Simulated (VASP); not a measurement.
# Ta2Ag3N3 (an interface model) in VASP: relaxation of the atoms with PBEsol

Aim: the relaxation of the atoms of Ta2Ag3N3 (an interface model) with PBEsol.

All numbers are computed with VASP 6.6.1; they aren't measurements. Logs are shortened: lines on timing, memory, paths and dates and some standing lists are left out, and cuts for length are marked.

## Step 1: The cell of the first run

The cell holds layers of an interface, 8 atoms: a = 2.926 Å, b = 2.926 Å, c = 24.401 Å, α = 90.00°, β = 90.00°, γ = 120.00°.

## Step 2: Relaxation of the atoms, PBEsol

INCAR reads:

```
ALGO     = Normal         # electronic algorithm
DIPOL    = 0.5 0.5 0.459
EDIFF    = 1E-7           # SCF threshold, eV
EDIFFG   = -0.02          # ionic threshold
ENCUT    = 520            # plane-wave cutoff, eV
GGA      = PS             # functional
GGA_COMPAT= F            
IBRION   = 2              # ionic algorithm
IDIPOL   = 3            
ISIF     = 2              # what is computed and relaxed
ISMEAR   = 1              # smearing method
KPAR     = 4            
LASPH    = T              # aspherical terms in the spheres
LCHARG   = F              # write CHGCAR
LDIPOL   = T            
LREAL    = F              # projectors in reciprocal space
LWAVE    = F              # write WAVECAR
NELM     = 120            # most SCF steps
NELMDL   = -8           
NELMIN   = 4            
NSW      = 90             # ionic steps
PREC     = Accurate       # precision mode
SIGMA    = 0.1            # smearing width, eV
```

KPOINTS reads:

```
k-points
0
Gamma
  15 15 1
```

POSCAR reads:

```
Ta2Ag3N3
1.0
    2.9261087191      0.0000000000      0.0000000000
   -1.4630543596      2.5340844850      0.0000000000
    0.0000000000      0.0000000000     24.4014028980
N Ta Ag
3 2 3
Selective dynamics
Direct
    0.3333333333      0.6666666667      0.2458875018  F F F
    0.3333333333      0.6666666667      0.3508952611  T T T
    0.3333333333      0.6666666667      0.4570871278  T T T
    0.0000000000      0.0000000000      0.2887986723  T T T
    0.0000000000      0.0000000000      0.4109888343  T T T
    0.3333333333      0.6666666667      0.5460980383  T T T
    1.0000000000      0.0000000000      0.6387791863  T T T
    0.6666666667      0.3333333333      0.7328581811  T T T
```

Potentials or basis: VASP PAW PBE potentials, release 64 (N, Ta_pv, Ag).

The run is started by

```sh
$ cat potpaw_PBE.64/N/POTCAR potpaw_PBE.64/Ta_pv/POTCAR potpaw_PBE.64/Ag/POTCAR > POTCAR
$ mpirun -np 4 vasp_std > vasp.out
```

OUTCAR:

```text
EDIFF = 1E-7
   EDIFFG = -0.02
   ENCUT = 520
   GGA = PS
   IBRION = 2
   ISIF = 2
   ISMEAR = 1
   LASPH = T
   LREAL = F
   NELM = 120
   NELMDL = -8
   NELMIN = 4
   NSW = 90
   PREC = Accurate

 ion  position               nearest neighbor table
   1  0.333  0.667  0.246-   4 1.99   4 1.99   4 1.99
   2  0.333  0.667  0.351-   5 2.24   5 2.24   5 2.24   4 2.27   4 2.27   4 2.27
   3  0.333  0.667  0.457-   5 2.03   5 2.03   5 2.03   6 2.17
   4  0.000  0.000  0.289-   1 1.99   1 1.99   1 1.99   2 2.27   2 2.27   2 2.27   5 2.98
   5  0.000  0.000  0.411-   3 2.03   3 2.03   3 2.03   2 2.24   2 2.24   2 2.24   4 2.98
   6  0.333  0.667  0.546-   3 2.17   7 2.82   7 2.82   7 2.82
   7  0.000  0.000  0.639-   6 2.82   6 2.82   6 2.82   8 2.85   8 2.85   8 2.85
   8  0.667  0.333  0.733-   7 2.85   7 2.85   7 2.85

  LATTYP: Found a hexagonal cell.
 ALAT       =     2.9261087191
 C/A-ratio  =     8.3391989979

  Lattice vectors:

 A1 = (   2.9261087191,   0.0000000000,   0.0000000000)
 A2 = (  -1.4630543596,   2.5340844850,   0.0000000000)
 A3 = (   0.0000000000,   0.0000000000,  24.4014028980)

Analysis of symmetry for initial positions (statically):
=====================================================================
 Subroutine PRICEL returns:
 Original cell was already a primitive cell.

 Routine SETGRP: Setting up the symmetry group for a
 hexagonal supercell.

 Subroutine GETGRP returns: Found  6 space group operations
 (whereof  6 operations were pure point group operations)
 out of a pool of 24 trial point group operations.

The static configuration has the point symmetry C_3v.

Analysis of symmetry for dynamics (positions and initial velocities):
=====================================================================
 Subroutine PRICEL returns:
 Original cell was already a primitive cell.

 Routine SETGRP: Setting up the symmetry group for a
 hexagonal supercell.

 Subroutine GETGRP returns: Found  6 space group operations
 (whereof  6 operations were pure point group operations)
 out of a pool of 24 trial point group operations.

The dynamic configuration has the point symmetry C_3v.

Analysis of constrained symmetry for selective dynamics:
=====================================================================
 Subroutine PRICEL returns:
 Original cell was already a primitive cell.

 Routine SETGRP: Setting up the symmetry group for a
 hexagonal supercell.

 Subroutine GETGRP returns: Found  6 space group operations
 (whereof  6 operations were pure point group operations)
 out of a pool of 24 trial point group operations.

The constrained configuration has the point symmetry C_3v.

 Subroutine INISYM returns: Found  6 space group operations
 (whereof  6 operations are pure point group operations),
 and found     1 'primitive' translations

----------------------------------------------------------------------------------------

                                     Primitive cell

  volume of cell :     180.9366

  direct lattice vectors                    reciprocal lattice vectors
     2.926108719  0.000000000  0.000000000     0.341750801  0.197309917  0.000000000
    -1.463054360  2.534084485  0.000000000     0.000000000  0.394619834  0.000000000
     0.000000000  0.000000000 24.401402898     0.000000000  0.000000000  0.040981250

  length of vectors
     2.926108719  2.926108719 24.401402898     0.394619834  0.394619834  0.040981250

  position of ions in fractional coordinates (direct lattice)
     0.333333333  0.666666667  0.245887502
     0.333333333  0.666666667  0.350895261
     0.333333333  0.666666667  0.457087128
     0.000000000  0.000000000  0.288798672
     0.000000000  0.000000000  0.410988834
     0.333333333  0.666666667  0.546098038
     0.000000000  0.000000000  0.638779186
     0.666666667  0.333333333  0.732858181

  ion indices of the primitive-cell ions
   primitive index   ion index
                 1           1
                 2           2
                 3           3
                 4           4
                 5           5
                 6           6
                 7           7
                 8           8

----------------------------------------------------------------------------------------

 KPOINTS: k-points

Automatic generation of k-mesh.
 Grid dimensions read from file:
 generate k-points for:   15   15    1

 Generating k-lattice:

  Cartesian coordinates                     Fractional coordinates (reciprocal lattice)
     0.022783387  0.013153994  0.000000000     0.066666667  0.000000000  0.000000000
     0.000000000  0.026307989  0.000000000     0.000000000  0.066666667  0.000000000
     0.000000000  0.000000000  0.040981250     0.000000000  0.000000000  1.000000000

  Length of vectors
     0.026307989  0.026307989  0.040981250

  Shift w.r.t. Gamma in fractional coordinates (k-lattice)
     0.000000000  0.000000000  0.000000000

 Subroutine IBZKPT returns following result:
 ===========================================

 Found     27 irreducible k-points:

 Following reciprocal coordinates:
            Coordinates               Weight
  0.000000  0.000000  0.000000      1.000000
  0.066667  0.000000  0.000000      6.000000
  0.133333  0.000000  0.000000      6.000000
  0.200000  0.000000  0.000000      6.000000
  0.266667  0.000000  0.000000      6.000000
  0.333333 -0.000000  0.000000      6.000000
[... 16 lines left out ...]
  0.333333  0.200000  0.000000     12.000000
  0.400000  0.200000  0.000000      6.000000
 [... further k-points ...]
   k-points           NKPTS =     27   k-points in BZ     NKDIM =     27   number of bands    NBANDS=     42
   number of dos      NEDOS =    301   number of ions     NIONS =      8
   total plane-waves  NPLWV = 110592
   dimension x,y,z NGX =    24 NGY =   24 NGZ =  192
   dimension x,y,z NGXF=    48 NGYF=   48 NGZF=  384
   ions per type =               3   2   3
   NGX,Y,Z   is equivalent  to a cutoff of  13.64, 13.64, 13.08 a.u.
   NGXF,Y,Z  is equivalent  to a cutoff of  27.27, 27.27, 26.16 a.u.
 SYSTEM =  unknown system
   PREC   = accura    normal or accurate (medium, high low for compatibility)
   ISTART =      0    job   : 0-new  1-cont  2-samecut
   ICHARG =      2    charge: 1-file 2-atom 10-const
   ISPIN  =      1    spin polarized calculation?
   LNONCOLLINEAR =      F non collinear calculations
   LSORBIT =      F    spin-orbit coupling
   LASPH  =      T    aspherical Exc in radial PAW
   ENCUT  =  520.0 eV  38.22 Ry    6.18 a.u.   5.44  5.44 45.37*2*pi/ulx,y,z
   NELM   =    120;   NELMIN=  4; NELMDL= -8     # of ELM steps
   EDIFF  = 0.1E-06   stopping-criterion for ELM
   LREAL  =      F    real-space projection
   EDIFFG = -.2E-01   stopping-criterion for IOM
   NSW    =     90    number of steps for IOM
   IBRION =      2    ionic relax: 0-MD 1-quasi-New 2-CG
   NFREE  =      1    steps in history (QN), initial steepest desc. (CG)
   ISIF   =      2    stress and relaxation
   ISYM   =      2    0-nonsym 1-usesym 2-fastsym
   POTIM  = 0.5000    time-step for ionic-motion
   TEBEG  =    0.0;   TEEND  =   0.0 temperature during run
   PSTRESS=    0.0 pullay stress
   NELECT =      70.0000    total number of electrons
   NUPDOWN=      -1.0000    fix difference up-down
   EMIN   =  10.00;   EMAX   =-10.00  energy-range for DOS
   EFERMI =   0.00;   METHOD = LEGACY
   ISMEAR =     1;   SIGMA  =   0.10  broadening in eV -4-tet -1-fermi 0-gaus
   EFERMI_NEDOS =   21; number of points for ismear=-14 and -15
   IALGO  =     38    algorithm
   IMIX   =      4    mixing-type and parameters
     AMIX     =   0.40;   BMIX     =  1.00
     AMIX_MAG =   1.60;   BMIX_MAG =  1.00
  volume/ion in A,a.u.               =      22.62       152.63
  Fermi-wavevector in a.u.,A,eV,Ry     =   1.192885  2.254227 19.360759  1.422976
  Thomas-Fermi vector in A             =   2.328913
   LORBIT       =      0    0 simple, 1 ext, 2 COOP (PROOUT), +10 PAW based schemes
   GGA     = PS    functional components
   LHFCALC =     F    Hartree Fock is set to
   AEXX    =    0.0000 exact exchange contribution
   IVDW    =     0    specifies the selected vdW correction
   LEPSILON=     F    determine dielectric tensor
   LRPA    =     F    only Hartree local field effects (RPA)
 conjugate gradient relaxation of ions
 non-spin polarized calculation
 Methfessel and Paxton  Order N= 1 SIGMA  =   0.10
  energy-cutoff  :      520.00
  volume of cell :      180.94
 maximum number of plane-waves:      4975
 NGX is ok and might be reduce to    24
   NGX = 11   NGY = 11   NGZ = 91

 dipolmoment           0.000000      0.000000      0.014380 electrons x Angstroem

--------------------------------------- Ionic step        1  -------------------------------------------

 number of electron      70.0000016 magnetization

 Free energy of the ion-electron system (eV)
  ---------------------------------------------------
  ext. energy  EPLUGINS =         0.00000000
  ---------------------------------------------------
  free energy    TOTEN  =       -63.85211359 eV

  energy without entropy =      -63.85153483  energy(sigma->0) =      -63.85192067

------------------------ aborting loop because EDIFF is reached ----------------------------------------

  FORCE on cell =-STRESS in cart. coord.  units (eV):
  Direction    XX          YY          ZZ          XY          YZ          ZX
  --------------------------------------------------------------------------------------
  -------------------------------------------------------------------------------------
  Total        6.0600935      6.0600935     -0.0042815     -0.0000000      0.0000000      0.0000000
  in kB       53.6615932     53.6615932     -0.0379127     -0.0000000      0.0000000      0.0000000
  external PRESSURE =      35.7617579 kB  Pullay stress =       0.0000000 kB
[... 281 lines left out ...]
--------------------------------------- Ionic step        8  -------------------------------------------

 number of electron      70.0000015 magnetization

 dipolmoment           0.000000      0.000000     -0.078178 electrons x Angstroem

 Free energy of the ion-electron system (eV)
  ---------------------------------------------------
  ext. energy  EPLUGINS =         0.00000000
  ---------------------------------------------------
  free energy    TOTEN  =       -63.85320580 eV

  energy without entropy =      -63.85256059  energy(sigma->0) =      -63.85299073

 E-fermi :   1.8064     XC(G=0):  -7.8247

 val. band max:        1.8044469262   @ k =   0.4000   0.2000   0.0000
 cond. band min:       1.8155794156   @ k =   0.2000   0.1333   0.0000
 fundamental gap:      0.0111324894
 Fermi energy:         1.8064487808

 k-point     1 :       0.0000    0.0000    0.0000
  band No.  band energies     occupation
      1     -33.1921      2.00000
      2     -32.7855      2.00000
      3     -32.5170      2.00000
      4     -32.5170      2.00000
      5     -32.2605      2.00000
      6     -32.2605      2.00000
[... 1069 lines left out ...]
     41       6.3121      0.00000
     42       6.5219      0.00000

 [... further k-points ...]

------------------------ aborting loop because EDIFF is reached ----------------------------------------

 vacuum level on the upper side and lower side of the slab       (xc-potential included)        -1.262         0.736

  FORCE on cell =-STRESS in cart. coord.  units (eV):
  Direction    XX          YY          ZZ          XY          YZ          ZX
  --------------------------------------------------------------------------------------
  -------------------------------------------------------------------------------------
  Total        5.9044948      5.9044948     -0.0992591     -0.0000000     -0.0000000     -0.0000000
  in kB       52.2837803     52.2837803     -0.8789306     -0.0000000     -0.0000000     -0.0000000
  external PRESSURE =      34.5628766 kB  Pullay stress =       0.0000000 kB
[... 23 lines left out ...]
  FREE ENERGIE OF THE ION-ELECTRON SYSTEM (eV)
  ---------------------------------------------------
  free  energy   TOTEN  =       -63.8532058021 eV

  energy  without entropy=      -63.8525605867  energy(sigma->0) =      -63.85299073

 reached required accuracy - stopping structural energy minimisation

 vacuum level on the upper side and lower side of the slab         6.051         8.088
```

Wall time 5.1 min (4 MPI ranks of AMD EPYC 9R45 (Zen 5), shared host); peak memory 0.45 GiB.

What came out:

```
Free energy               : -63.8532 eV
Energy gained by relaxing : 0.1 meV/atom
Ionic steps               : 8
Band gap on the k mesh    : zero (bands 35 and 36 overlap by 0.97 eV)
```

Step by step:
```
step  energy change (eV)  largest force on free atoms (eV/Å)  pressure (GPa)
   1              0.0000                              0.1579            3.58
   2              0.0000                              0.2184            3.40
   3             -0.0008                              0.0469            3.49
   4             -0.0009                              0.0244            3.48
   5             -0.0009                              0.0419            3.47
   6             -0.0010                              0.0279            3.47
   7             -0.0011                              0.0270            3.46
   8             -0.0011                              0.0167            3.46
```

Final structure:
```
CELL_PARAMETERS angstrom
2.92611 0.00000 0.00000
-1.46305 2.53408 0.00000
0.00000 0.00000 24.40140
ATOMIC_POSITIONS crystal
N 0.33333 0.66667 0.24589
N 0.33333 0.66667 0.35104
N 0.33333 0.66667 0.45746
Ta 0.00000 0.00000 0.28904
Ta 0.00000 0.00000 0.41109
Ag 0.33333 0.66667 0.54616
Ag 0.00000 0.00000 0.63886
Ag 0.66667 0.33333 0.73256
```

Caveat: the PAW data sets were made with another functional, which shifts forces and pressure a little; spin-orbit coupling is left out, which moves the levels of the heavy elements.
